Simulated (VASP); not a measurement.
A run of VASP 6.6.1 is set up as follows.

Contents of INCAR:

```
SYSTEM = Sn5Se4S6
PREC = Accurate ; ENCUT = 520
EDIFF = 1E-7 ; ISMEAR = 0
SIGMA = 0.02 ; LREAL = Auto
LASPH = .True. ; NELM = 60
ALGO = Normal ; ISIF = 2
LWAVE = .False. ; LCHARG = .True.
GGA = PE ; IVDW = 12
LVHAR = .True. ; NBANDS = 78
KPAR = 4
```

File KPOINTS:

```
regular mesh
0
Gamma
  6 6 4
  0 0 0
```

File POSCAR:

```
Sn5Se4S6
1.0
   -0.0008873629      0.0107901178     -5.9118913744
    0.0001421030     -6.4702810921      0.0116516548
   -9.3422955911      3.2353445755     -0.0072198577
Sn Se S
5 4 6
Direct
    0.0012727608      0.8031376134      0.5998830557
    0.0029240850      0.4037263921      0.8029902847
    0.0019434079      0.6021570791      0.1972068353
    0.0054542149      0.1936840910      0.4001805640
    0.0047406677     -0.0026234106     -0.0002723593
    0.7306511402      0.4652873163      0.6009310645
    0.7282669688      0.0661275344      0.8001171716
    0.7314956849      0.2645094947      0.1996898589
    0.2764145364      0.5351466943      0.3997507170
    0.7566867379      0.8655641039      0.3975537130
    0.7549080822      0.6678750408      0.0019782407
    0.2506699530      0.1345263666      0.6020140273
    0.2509333816      0.3334424692      0.9979484256
    0.2531064903      0.9322632620      0.1982009675
    0.2505318886      0.7351759528      0.8018274335
```

Potentials or basis: VASP PAW PBE potentials, release 64 (Sn_d, Se, S).

The run is started by

```bash
$ cat potpaw_PBE.64/Sn_d/POTCAR potpaw_PBE.64/Se/POTCAR potpaw_PBE.64/S/POTCAR > POTCAR
$ mpirun -np 4 vasp_std > vasp.out
```

Problem. Predict the largest force.

Solution. 0.027 eV/Å.

Problem. What does it give for the band gap on the k mesh?

Solution. 0.89 eV (least direct gap 1.20 eV).

Problem. Estimate the pressure.

Solution. 0.0 GPa.

Forces in eV/Å, atoms in the order of the input:
```
Sn   0.002 -0.013  0.004
Sn  -0.004  0.001 -0.006
Sn   0.003 -0.017  0.000
Sn  -0.003  0.026 -0.007
Sn   0.002  0.008 -0.007
Se   0.000  0.004  0.012
Se   0.001  0.006  0.015
Se   0.000 -0.005  0.012
Se   0.000 -0.008 -0.019
S    0.000 -0.003 -0.008
S   -0.002  0.000 -0.007
S    0.001 -0.001  0.002
S    0.002 -0.001  0.002
S    0.001 -0.001  0.004
S   -0.004  0.002  0.003
```

Caveat: spin-orbit coupling is left out, which moves the levels of the heavy elements. A k mesh can miss the band edges.

Run time: the PBE+D3(BJ) single point behind this (15 atoms in its input) took 13 min (wall time) on 4 MPI ranks of Intel Xeon 6975P-C (Granite Rapids). The host was shared, so the time is rough.
